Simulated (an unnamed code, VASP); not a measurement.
**CO2: VASP beside the unnamed code**

File INCAR:

```
SYSTEM = CO2
  PREC = Accurate
  ENCUT = 520
  EDIFF = 1E-7
  ISMEAR = 0
  SIGMA = 0.05
  LREAL = .False.
  LASPH = .True.
  NELM = 60
  ALGO = Normal
  ISIF = 2
  LWAVE = .False.
  LCHARG = .False.
  GGA = PE
  NBANDS = 44
```

File KPOINTS:

```
regular mesh
0
Gamma
  4 4 4
  0 0 0
```

The input POSCAR:

```
CO2
1.0
    5.9885370900      0.0000000000      0.0000000000
    0.0000000000      5.9885370900      0.0000000000
    0.0000000000      0.0000000000      6.5951758972
C O
4 8
Direct
    0.0000000000      0.0000000000      0.0000000000
    0.5000000000      0.0000000000      0.5000000000
    0.5000000000      0.5000000000      0.0000000000
    0.0000000000      0.5000000000      0.5000000000
    0.1114834447      0.1114834447      0.1114834447
    0.3885165553      0.8885165553      0.6114834447
    0.6114834447      0.3885165553      0.8885165553
    0.8885165553      0.6114834447      0.3885165553
    0.8885165553      0.8885165553      0.8885165553
    0.6114834447      0.1114834447      0.3885165553
    0.3885165553      0.6114834447      0.1114834447
    0.1114834447      0.3885165553      0.6114834447
```

Input for the unnamed code:

```yaml
crystal:
  lattice:
    - [5.98853709, 0.0, 0.0]
    - [0.0, 5.98853709, 0.0]
    - [0.0, 0.0, 6.5951758972]
  atoms:
    - { symbol: C, position: [0.0, 0.0, 0.0] }
    - { symbol: C, position: [0.5, 0.0, 0.5] }
    - { symbol: C, position: [0.5, 0.5, 0.0] }
    - { symbol: C, position: [0.0, 0.5, 0.5] }
    - { symbol: O, position: [0.1114834447, 0.1114834447, 0.1114834447] }
    - { symbol: O, position: [0.3885165553, 0.8885165553, 0.6114834447] }
    - { symbol: O, position: [0.6114834447, 0.3885165553, 0.8885165553] }
    - { symbol: O, position: [0.8885165553, 0.6114834447, 0.3885165553] }
    - { symbol: O, position: [0.8885165553, 0.8885165553, 0.8885165553] }
    - { symbol: O, position: [0.6114834447, 0.1114834447, 0.3885165553] }
    - { symbol: O, position: [0.3885165553, 0.6114834447, 0.1114834447] }
    - { symbol: O, position: [0.1114834447, 0.3885165553, 0.6114834447] }
basis:
  ecutwfc: 520.0
kpoints:
  mp_grid: { grid: [4, 4, 4] }
hamiltonian:
  xc: pbe
scf:
  occupations: { method: gaussian, width: 0.05 }
output:
  forces: true
  stress: true
  eigenvalues: true
```

Alike in both runs: task single point; functional PBE; k mesh 4 × 4 × 4; occupations gaussian, width 0.05 eV; no spin polarisation.

|  | VASP | unnamed code |
| --- | --- | --- |
| version | VASP 6.6.1 | unnamed code |
| potentials or method | VASP PAW PBE potentials, release 64 (C, O) | scalar-relativistic, plane waves, PAW |
| plane-wave cutoff (eV) | 520 | 520 |
| valence electrons in the cell | 64 | 64 |

The unnamed code gave:

* gap on the k mesh at the Fermi level (eV): 6.37
* least direct gap on the mesh (eV): 6.37
* pressure (GPa): -5.4
* traceless stress, the component that is largest in VASP (GPa): -0.88
* rms of the force components (eV/Å): 1.176

Question: Which values does VASP return?

Answer: gap on the k mesh at the Fermi level (eV): 6.35; least direct gap on the mesh (eV): 6.35; pressure (GPa): -4.5; traceless stress, the component that is largest in VASP (GPa): -0.73; rms of the force components (eV/Å): 0.928.

Atom by atom the forces differ by 0.248 eV/Å (rms over components).

Noted on VASP's run: the standard files for N, O and F lose accuracy on very short bonds.

Time and hardware:

|  | VASP | unnamed code |
| --- | --- | --- |
| wall time | not given | 4.7 s |
| run on | 1 core | 2 threads |
| processor | AMD EPYC 9R45 (Zen 5) | Intel Xeon 6975P-C (Granite Rapids) |
| launch command | `mpirun -np 1 vasp_std > vasp.out` | `dft run input.yaml --threads 2 --pin off --max-ram 4096MiB --backend cpu --events-out ev --progress --plain --runs-dir out` |

Each time is that of a single run on a host shared with other jobs, which can slow it. A time includes anything else that the run computed. The unnamed code was a development build.
